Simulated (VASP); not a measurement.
# Al15CdN16 (a cell with a defect) in VASP: further runs

The runs below take Al15CdN16 (a cell with a defect) through relaxation of the atoms, with PBE.

Everything below comes from runs of VASP 6.6.1. Logs are shortened: lines on timing, memory, paths and dates and some standing lists are left out, and cuts for length are marked.

## (1) The cell of the first run

The cell holds a defect, 32 atoms: a = 6.260 Å, b = 6.260 Å, c = 10.035 Å, α = 90.00°, β = 90.00°, γ = 120.00°.

## (2) Relaxation of the atoms, PBE

INCAR reads:

```
PREC = Accurate
ENCUT = 520
EDIFF = 1E-7
ISMEAR = 0
SIGMA = 0.01
LREAL = Auto
LASPH = T
NELM = 120
ALGO = Normal
ISIF = 2
LWAVE = F
LCHARG = F
GGA = PE
IBRION = 2
NSW = 100
EDIFFG = -0.03
NELECT = 136.0
GGA_COMPAT = F
NELMIN = 4
ISYM = -1
```

KPOINTS reads:

```
explicit points
1
Reciprocal
  0.25000000   0.25000000   0.25000000 1
```

POSCAR reads:

```
Al15CdN16
1.0
    6.2595139100      0.0000000600      0.0000000000
   -3.1297570100      5.4208980300      0.0000000000
    0.0000000000      0.0000000000     10.0348065900
Al Cd N
15 1 16
Direct
    0.3333333300      0.1666666700      0.2496176900
    0.3333333300      0.1666666700      0.7496176900
    0.1666666700      0.3333333300      0.9996176900
    0.3333333300      0.6666666700      0.2496176900
    0.1666666700      0.8333333300      0.4996176900
    0.3333333300      0.6666666700      0.7496176900
    0.1666666700      0.8333333300      0.9996176900
    0.8333333300      0.1666666700      0.2496176900
    0.6666666700      0.3333333300      0.4996176900
    0.8333333300      0.1666666700      0.7496176900
    0.6666666700      0.3333333300      0.9996176900
    0.8333333300      0.6666666700      0.2496176900
    0.6666666700      0.8333333300      0.4996176900
    0.8333333300      0.6666666700      0.7496176900
    0.6666666700      0.8333333300      0.9996176900
    0.1666666700      0.3333333300      0.4996176900
    0.3333333300      0.1666666700      0.4403823100
    0.1666666700      0.3333333300      0.1903823100
    0.3333333300      0.1666666700      0.9403823100
    0.1666666700      0.3333333300      0.6903823100
    0.3333333300      0.6666666700      0.4403823100
    0.1666666700      0.8333333300      0.1903823100
    0.3333333300      0.6666666700      0.9403823100
    0.1666666700      0.8333333300      0.6903823100
    0.8333333300      0.1666666700      0.4403823100
    0.6666666700      0.3333333300      0.1903823100
    0.8333333300      0.1666666700      0.9403823100
    0.6666666700      0.3333333300      0.6903823100
    0.8333333300      0.6666666700      0.4403823100
    0.6666666700      0.8333333300      0.1903823100
    0.8333333300      0.6666666700      0.9403823100
    0.6666666700      0.8333333300      0.6903823100
```

Potentials or basis: VASP PAW PBE potentials, release 64 (Al, Cd, N).

Started as:

```bash
> cat potpaw_PBE.64/Al/POTCAR potpaw_PBE.64/Cd/POTCAR potpaw_PBE.64/N/POTCAR > POTCAR
> mpirun -np 1 vasp_std > vasp.out
```

OUTCAR:

```text
PREC = Accurate
   ENCUT = 520
   EDIFF = 1E-7
   ISMEAR = 0
   LREAL = Auto
   LASPH = T
   NELM = 120
   ISIF = 2
   GGA = PE
   IBRION = 2
   NSW = 100
   EDIFFG = -0.03
   NELECT = 136.0
   NELMIN = 4
   ISYM = -1

 ion  position               nearest neighbor table
   1  0.333  0.167  0.250-  18 1.90  26 1.90  22 1.90  17 1.91   3 3.09  16 3.09  11 3.09   9 3.09
                             7 3.09   5 3.09  12 3.13  12 3.13   8 3.13   8 3.13   4 3.13   4 3.13
   2  0.333  0.167  0.750-  20 1.90  28 1.90  24 1.90  19 1.91   3 3.09  16 3.09  11 3.09   9 3.09
                             7 3.09   5 3.09  14 3.13  14 3.13  10 3.13  10 3.13   6 3.13   6 3.13
   3  0.167  0.333  1.000-  19 1.90  27 1.90  23 1.90  18 1.91   1 3.09   2 3.09   8 3.09  10 3.09
                             4 3.09   6 3.09  15 3.13  15 3.13  11 3.13  11 3.13   7 3.13   7 3.13
   4  0.333  0.667  0.250-  22 1.90  30 1.90  18 1.90  21 1.91   5 3.09   7 3.09  13 3.09  15 3.09
                             3 3.09  16 3.09   8 3.13   8 3.13  12 3.13  12 3.13   1 3.13   1 3.13
   5  0.167  0.833  0.500-  21 1.90  29 1.90  17 1.90  24 1.91   4 3.09   6 3.09  12 3.09  14 3.09
                             1 3.09   2 3.09   9 3.13   9 3.13  13 3.13  13 3.13  16 3.13  16 3.13
   6  0.333  0.667  0.750-  24 1.90  32 1.90  20 1.90  23 1.91   5 3.09   7 3.09  13 3.09  15 3.09
                             3 3.09  16 3.09  10 3.13  10 3.13  14 3.13  14 3.13   2 3.13   2 3.13
   7  0.167  0.833  1.000-  23 1.90  31 1.90  19 1.90  22 1.91   4 3.09   6 3.09  12 3.09  14 3.09
                             1 3.09   2 3.09  11 3.13  11 3.13  15 3.13  15 3.13   3 3.13   3 3.13
   8  0.833  0.167  0.250-  26 1.90  18 1.90  30 1.90  25 1.91   9 3.09  11 3.09   3 3.09  16 3.09
                            15 3.09  13 3.09   4 3.13   4 3.13   1 3.13   1 3.13  12 3.13  12 3.13
   9  0.667  0.333  0.500-  25 1.90  17 1.90  29 1.90  28 1.91   8 3.09  10 3.09   1 3.09   2 3.09
                            12 3.09  14 3.09   5 3.13   5 3.13  16 3.13  16 3.13  13 3.13  13 3.13
  10  0.833  0.167  0.750-  28 1.90  20 1.90  32 1.90  27 1.91   9 3.09  11 3.09   3 3.09  16 3.09
                            15 3.09  13 3.09   6 3.13   6 3.13   2 3.13   2 3.13  14 3.13  14 3.13
  11  0.667  0.333  1.000-  27 1.90  19 1.90  31 1.90  26 1.91   8 3.09  10 3.09   1 3.09   2 3.09
                            12 3.09  14 3.09   7 3.13   7 3.13   3 3.13   3 3.13  15 3.13  15 3.13
[... 9 lines left out ...]
                             4 3.09   6 3.09  13 3.13  13 3.13   9 3.13   9 3.13   5 3.13   5 3.13
  17  0.333  0.167  0.440-  16 1.90   9 1.90   5 1.90   1 1.91
  18  0.167  0.333  0.190-   1 1.90   8 1.90   4 1.90   3 1.91
  19  0.333  0.167  0.940-   3 1.90  11 1.90   7 1.90   2 1.91
  20  0.167  0.333  0.690-   2 1.90  10 1.90   6 1.90  16 1.91
  21  0.333  0.667  0.440-   5 1.90  13 1.90  16 1.90   4 1.91
  22  0.167  0.833  0.190-   4 1.90  12 1.90   1 1.90   7 1.91
[... 8 lines left out ...]
  31  0.833  0.667  0.940-  15 1.90   7 1.90  11 1.90  14 1.91
  32  0.667  0.833  0.690-  14 1.90   6 1.90  10 1.90  13 1.91

IMPORTANT INFORMATION: All symmetrisations will be switched off!
NOSYMM: (Re-)initialisation of all symmetry stuff for point group C_1.

----------------------------------------------------------------------------------------

                                     Primitive cell

  volume of cell :     340.5029

  direct lattice vectors                    reciprocal lattice vectors
     6.259513910  0.000000060  0.000000000     0.159756813  0.092235641  0.000000000
    -3.129757010  5.420898030  0.000000000    -0.000000002  0.184471279  0.000000000
     0.000000000  0.000000000 10.034806590     0.000000000  0.000000000  0.099653141

  length of vectors
     6.259513910  6.259513910 10.034806590     0.184471279  0.184471279  0.099653141

  position of ions in fractional coordinates (direct lattice)
     0.333333330  0.166666670  0.249617690
     0.333333330  0.166666670  0.749617690
     0.166666670  0.333333330  0.999617690
     0.333333330  0.666666670  0.249617690
     0.166666670  0.833333330  0.499617690
     0.333333330  0.666666670  0.749617690
[... 24 lines left out ...]
     0.833333330  0.666666670  0.940382310
     0.666666670  0.833333330  0.690382310

  ion indices of the primitive-cell ions
   primitive index   ion index
                 1           1
                 2           2
                 3           3
                 4           4
                 5           5
                 6           6
[... 24 lines left out ...]
                31          31
                32          32

----------------------------------------------------------------------------------------

 KPOINTS: explicit points

Read explicit list of k-points.

 Found      1 k-points:

 Following reciprocal coordinates:
            Coordinates               Weight
  0.250000  0.250000  0.250000      1.000000
[... 29 lines left out ...]
   NELECT =     136.0000    total number of electrons
   NUPDOWN=      -1.0000    fix difference up-down
   EMIN   =  10.00;   EMAX   =-10.00  energy-range for DOS
   EFERMI =   0.00;   METHOD = LEGACY
   ISMEAR =     0;   SIGMA  =   0.01  broadening in eV -4-tet -1-fermi 0-gaus
   EFERMI_NEDOS =   21; number of points for ismear=-14 and -15
   IALGO  =     38    algorithm
   IMIX   =      4    mixing-type and parameters
     AMIX     =   0.40;   BMIX     =  1.00
     AMIX_MAG =   1.60;   BMIX_MAG =  1.00
  volume/ion in A,a.u.               =      10.64        71.81
  Fermi-wavevector in a.u.,A,eV,Ry     =   1.205630  2.278311 19.776675  1.453545
  Thomas-Fermi vector in A             =   2.341321
   LORBIT       =      0    0 simple, 1 ext, 2 COOP (PROOUT), +10 PAW based schemes
   GGA     = PE    functional components
   LHFCALC =     F    Hartree Fock is set to
   AEXX    =    0.0000 exact exchange contribution
   IVDW    =     0    specifies the selected vdW correction
   LEPSILON=     F    determine dielectric tensor
   LRPA    =     F    only Hartree local field effects (RPA)
 conjugate gradient relaxation of ions
 non-spin polarized calculation
 Gauss-broadening in eV      SIGMA  =   0.01
  energy-cutoff  :      520.00
  volume of cell :      340.50
 maximum number of plane-waves:      9148
 NGX is ok and might be reduce to    48

--------------------------------------- Ionic step        1  -------------------------------------------

 number of electron     135.9999982 magnetization

 Free energy of the ion-electron system (eV)
  ---------------------------------------------------
  ext. energy  EPLUGINS =         0.00000000
  ---------------------------------------------------
  free energy    TOTEN  =      -235.07640971 eV

  energy without entropy =     -235.06718823  energy(sigma->0) =     -235.07179897

------------------------ aborting loop because EDIFF is reached ----------------------------------------

  FORCE on cell =-STRESS in cart. coord.  units (eV):
  Direction    XX          YY          ZZ          XY          YZ          ZX
  --------------------------------------------------------------------------------------
  -------------------------------------------------------------------------------------
  Total        7.6214128      0.9816715      6.5067214     -5.5772573      2.6382237      0.2928511
  in kB       35.8612326      4.6190845     30.6162458    -26.2428144     12.4137030      1.3779597
  external PRESSURE =      23.6988543 kB  Pullay stress =       0.0000000 kB
[... 179 lines left out ...]
  FREE ENERGIE OF THE ION-ELECTRON SYSTEM (eV)
  ---------------------------------------------------
  free  energy   TOTEN  =      -237.2479797518 eV

  energy  without entropy=     -237.2385572865  energy(sigma->0) =     -237.24326852

[... ionic steps 4 to 23 ...]

--------------------------------------- Ionic step       24  -------------------------------------------

 number of electron     135.9999999 magnetization

------------------------ aborting loop because EDIFF is reached ----------------------------------------

  FORCE on cell =-STRESS in cart. coord.  units (eV):
  Direction    XX          YY          ZZ          XY          YZ          ZX
  --------------------------------------------------------------------------------------
  -------------------------------------------------------------------------------------
  Total        3.2255539     -4.7578655      5.6268109     -7.7589819      1.0999555      2.2251842
  in kB       15.1772830    -22.3873086     26.4759801    -36.5085400      5.1756493     10.4702175
  external PRESSURE =       6.4219848 kB  Pullay stress =       0.0000000 kB
[... 117 lines left out ...]
  energy  without entropy=     -237.4439182418  energy(sigma->0) =     -237.44391824

--------------------------------------- Ionic step       26  -------------------------------------------

 number of electron     135.9999998 magnetization

 Free energy of the ion-electron system (eV)
  ---------------------------------------------------
  ext. energy  EPLUGINS =         0.00000000
  ---------------------------------------------------
  free energy    TOTEN  =      -237.44415087 eV

  energy without entropy =     -237.44415086  energy(sigma->0) =     -237.44415086

 E-fermi :   5.7015     XC(G=0): -10.9275

 val. band max:        5.6599328240   @ k =   0.2500   0.2500   0.2500
 cond. band min:       5.7429946343   @ k =   0.2500   0.2500   0.2500
 fundamental gap:      0.0830618103
 Fermi energy:         5.7014520812

 k-point     1 :       0.2500    0.2500    0.2500
  band No.  band energies     occupation
      1      -8.8117      2.00000
      2      -8.4663      2.00000
      3      -8.2088      2.00000
      4      -8.1335      2.00000
      5      -7.8959      2.00000
      6      -7.7930      2.00000
[... 72 lines left out ...]
     79      12.6652      0.00000
     80      12.8668      0.00000
 [bands above 80 left out]

------------------------ aborting loop because EDIFF is reached ----------------------------------------

  FORCE on cell =-STRESS in cart. coord.  units (eV):
  Direction    XX          YY          ZZ          XY          YZ          ZX
  --------------------------------------------------------------------------------------
  -------------------------------------------------------------------------------------
  Total        3.2233312     -4.7593382      5.6177872     -7.7520360      1.1190615      2.2272186
  in kB       15.1668242    -22.3942382     26.4335205    -36.4758573      5.2655493     10.4797899
  external PRESSURE =       6.4020355 kB  Pullay stress =       0.0000000 kB
[... 47 lines left out ...]
  FREE ENERGIE OF THE ION-ELECTRON SYSTEM (eV)
  ---------------------------------------------------
  free  energy   TOTEN  =      -237.4441508651 eV

  energy  without entropy=     -237.4441508648  energy(sigma->0) =     -237.44415086

 reached required accuracy - stopping structural energy minimisation
```

Wall time 21 min (1 thread of Intel Xeon 6975P-C (Granite Rapids), shared host); peak memory 0.49 GiB.

Results:

```yaml
Free_energy: -237.4442 eV
Energy_gained_by_relaxing: 74.0 meV/atom
Ionic_steps: 26
Largest_force_after_relaxing: 0.014 eV/Å
```

Forces on the atoms (eV/Å):
```
Al  -0.001  0.003  0.000
Al  -0.007  0.008 -0.007
Al  -0.001  0.001  0.010
Al  -0.005  0.004 -0.004
Al   0.002  0.000  0.006
Al   0.005  0.005 -0.009
Al   0.004 -0.004  0.002
Al  -0.006  0.002 -0.001
Al   0.003 -0.013  0.004
Al   0.005  0.003 -0.008
Al   0.008  0.000  0.007
Al  -0.004 -0.003  0.007
Al   0.001 -0.007  0.012
Al  -0.003  0.004 -0.007
Al   0.008  0.000  0.003
Cd   0.000 -0.004 -0.004
N   -0.001 -0.008 -0.011
N   -0.003  0.004  0.001
N    0.002 -0.002  0.007
N   -0.001  0.005  0.000
N    0.000  0.000  0.005
N   -0.011  0.002 -0.003
N    0.005 -0.004  0.006
N   -0.003  0.001 -0.003
N   -0.004 -0.005  0.002
N   -0.009  0.007 -0.003
N    0.009  0.002  0.004
N    0.002  0.004 -0.003
N   -0.001 -0.005  0.000
N   -0.001 -0.001 -0.010
N    0.002 -0.001 -0.006
N    0.001  0.002  0.006
```

Step by step:
```tsv
step	energy change (eV)	largest force (eV/Å)	pressure (GPa)
1	0.0000	5.8150	2.37
2	-2.0594	1.3809	0.97
3	-2.1716	0.7223	0.85
4	-2.2990	0.3484	0.71
5	-2.2995	0.4084	0.70
6	-2.3291	0.2310	0.72
7	-2.3292	0.2391	0.72
8	-2.3395	0.1239	0.71
9	-2.3398	0.1644	0.70
10	-2.3448	0.1084	0.70
11	-2.3451	0.1258	0.70
12	-2.3479	0.0980	0.70
13	-2.3496	0.1695	0.69
14	-2.3508	0.1690	0.69
15	-2.3543	0.1570	0.69
16	-2.3565	0.2092	0.68
17	-2.3568	0.1863	0.68
18	-2.3595	0.1307	0.68
19	-2.3623	0.0987	0.66
20	-2.3640	0.0775	0.65
21	-2.3651	0.0631	0.64
22	-2.3662	0.0451	0.64
23	-2.3667	0.0475	0.64
24	-2.3674	0.0301	0.64
25	-2.3675	0.0332	0.64
26	-2.3677	0.0140	0.64
```

Final structure:
```
Al Cd N
1.0
     6.25951    0.00000    0.00000
    -3.12976    5.42090    0.00000
     0.00000    0.00000   10.03481
Al Cd N
15 1 16
Direct
  0.33431 0.16047 0.24298
  0.34162 0.16066 0.75514
  0.16862 0.33257 0.99994
  0.33219 0.66955 0.24422
  0.15651 0.82724 0.50419
  0.34066 0.67318 0.75412
  0.16219 0.82964 0.99898
  0.82605 0.16387 0.24477
  0.67277 0.34201 0.50334
  0.83152 0.16374 0.75372
  0.66809 0.33702 0.99922
  0.83077 0.66627 0.24870
  0.66404 0.84040 0.49981
  0.83410 0.66761 0.75116
  0.66747 0.83193 0.00024
  0.16623 0.33594 0.49743
  0.35349 0.14420 0.43414
  0.16657 0.32916 0.19233
  0.33296 0.16536 0.94321
  0.17697 0.33102 0.71341
  0.34515 0.70781 0.43093
  0.16176 0.82790 0.18634
  0.33276 0.66742 0.94253
  0.16902 0.82994 0.69199
  0.79583 0.15632 0.42977
  0.66762 0.33458 0.18645
  0.83289 0.16832 0.94296
  0.67283 0.33317 0.69166
  0.82786 0.67109 0.44016
  0.66587 0.82938 0.18771
  0.83107 0.66797 0.93855
  0.67021 0.83427 0.68988
```

Caveat: the cell carries a net charge on a neutralising background, which shifts energy and pressure; the cell is charged against a uniform background, so pressure and absolute levels hang on convention.

## (3) Relaxation of the atoms, PBE

INCAR reads:

```
SYSTEM = Al15CdN16
PREC = Accurate
ENCUT = 520
EDIFF = 1E-7
ISMEAR = -1
SIGMA = 0.01
LREAL = Auto
LASPH = .TRUE.
NELM = 120
ALGO = Normal
ISIF = 2
LWAVE = .FALSE.
LCHARG = .FALSE.
GGA = PE
IBRION = 2
NSW = 100
EDIFFG = -0.03
NELECT = 136.0
GGA_COMPAT = .FALSE.
NELMIN = 4
ISYM = -1
```

KPOINTS is that of step 2.

POSCAR is that of step 2.

Potentials or basis: VASP PAW PBE potentials, release 64 (Al, Cd, N).

Started as:

```bash
> cat potpaw_PBE.64/Al/POTCAR potpaw_PBE.64/Cd/POTCAR potpaw_PBE.64/N/POTCAR > POTCAR
> mpirun -np 1 vasp_std > vasp.out
```

Run time: 11 min. Hardware: 1 thread of Intel Xeon 6975P-C (Granite Rapids), shared host; peak memory 0.49 GiB.

Results (log left out):

```
Free energy                  : -237.4358 eV
Energy gained by relaxing    : 73.3 meV/atom
Ionic steps                  : 16
Largest force after relaxing : 0.024 eV/Å
```

Forces in eV/Å, atoms in the order of the input:
```
Al  -0.001  0.000 -0.002
Al   0.019 -0.008 -0.003
Al   0.000 -0.005 -0.004
Al  -0.006 -0.004 -0.001
Al  -0.012 -0.012  0.017
Al   0.009  0.005 -0.015
Al   0.010  0.001  0.009
Al  -0.006  0.003 -0.004
Al   0.004  0.016  0.012
Al   0.005 -0.001 -0.014
Al   0.005 -0.012  0.009
Al  -0.006 -0.002 -0.017
Al  -0.016  0.006  0.004
Al   0.001  0.003 -0.004
Al  -0.001  0.001  0.011
Cd   0.001  0.003  0.006
N    0.009 -0.011  0.009
N    0.001 -0.002 -0.009
N    0.011 -0.011  0.010
N    0.014  0.000  0.008
N   -0.009  0.009 -0.001
N   -0.004  0.004 -0.013
N   -0.001 -0.004  0.006
N    0.001  0.001  0.004
N   -0.009  0.011 -0.002
N   -0.012 -0.005 -0.010
N    0.006  0.002  0.003
N    0.005  0.003 -0.002
N   -0.011  0.005 -0.019
N   -0.013  0.003 -0.004
N    0.002 -0.002  0.016
N    0.004  0.001  0.001
```

Step by step:
```csv
step,energy change (eV),largest force (eV/Å),pressure (GPa)
1,0.0000,5.8227,2.37
2,-2.0618,1.3612,0.97
3,-2.1732,0.7151,0.85
4,-2.2994,0.3318,0.71
5,-2.2999,0.3928,0.70
6,-2.3291,0.2121,0.72
7,-2.3291,0.2185,0.72
8,-2.3388,0.1193,0.70
9,-2.3390,0.1533,0.70
10,-2.3428,0.0660,0.70
11,-2.3429,0.0747,0.70
12,-2.3437,0.0446,0.69
13,-2.3438,0.0508,0.69
14,-2.3445,0.0333,0.69
15,-2.3447,0.0373,0.69
16,-2.3451,0.0237,0.69
```

Final structure:
```yaml
crystal:
  lattice:
    - [6.25951, 0.00000, 0.00000]
    - [-3.12976, 5.42090, 0.00000]
    - [0.00000, 0.00000, 10.03481]
  atoms:
    - { symbol: Al, position: [0.33516, 0.16265, 0.24331] }
    - { symbol: Al, position: [0.33820, 0.16199, 0.75421] }
    - { symbol: Al, position: [0.16685, 0.33393, 0.99997] }
    - { symbol: Al, position: [0.33619, 0.67056, 0.24423] }
    - { symbol: Al, position: [0.16223, 0.83062, 0.50262] }
    - { symbol: Al, position: [0.33879, 0.67422, 0.75437] }
    - { symbol: Al, position: [0.16230, 0.83059, 0.99914] }
    - { symbol: Al, position: [0.82711, 0.16192, 0.24499] }
    - { symbol: Al, position: [0.67091, 0.33840, 0.50249] }
    - { symbol: Al, position: [0.82707, 0.16249, 0.75413] }
    - { symbol: Al, position: [0.66715, 0.33703, 0.99951] }
    - { symbol: Al, position: [0.83317, 0.66596, 0.24938] }
    - { symbol: Al, position: [0.66748, 0.83515, 0.50141] }
    - { symbol: Al, position: [0.83358, 0.66679, 0.75074] }
    - { symbol: Al, position: [0.66756, 0.83153, 0.99980] }
    - { symbol: Cd, position: [0.16365, 0.33830, 0.49737] }
    - { symbol: N, position: [0.35145, 0.14948, 0.43261] }
    - { symbol: N, position: [0.16711, 0.33054, 0.19190] }
    - { symbol: N, position: [0.33146, 0.16665, 0.94272] }
    - { symbol: N, position: [0.17049, 0.33208, 0.71407] }
    - { symbol: N, position: [0.35319, 0.70919, 0.43135] }
    - { symbol: N, position: [0.16456, 0.82933, 0.18684] }
    - { symbol: N, position: [0.33264, 0.66890, 0.94253] }
    - { symbol: N, position: [0.16851, 0.83157, 0.69103] }
    - { symbol: N, position: [0.79272, 0.14766, 0.43102] }
    - { symbol: N, position: [0.66925, 0.33430, 0.18720] }
    - { symbol: N, position: [0.83094, 0.16800, 0.94319] }
    - { symbol: N, position: [0.66934, 0.33224, 0.69111] }
    - { symbol: N, position: [0.83211, 0.66867, 0.44045] }
    - { symbol: N, position: [0.66893, 0.82891, 0.18697] }
    - { symbol: N, position: [0.83134, 0.66766, 0.93833] }
    - { symbol: N, position: [0.66857, 0.83271, 0.69099] }
```

Levels at points of the mesh, in eV from the Fermi level:
| k point | band 66 | band 67 | band 68 | band 69 | band 70 | band 71 |
| --- | --- | --- | --- | --- | --- | --- |
| (0.25, 0.25, 0.25) | -0.60 | -0.34 | -0.01 | 0.01 | 5.51 | 5.70 |

Caveat: the cell carries a net charge on a neutralising background, which shifts energy and pressure; the cell is charged against a uniform background, so pressure and absolute levels hang on convention.
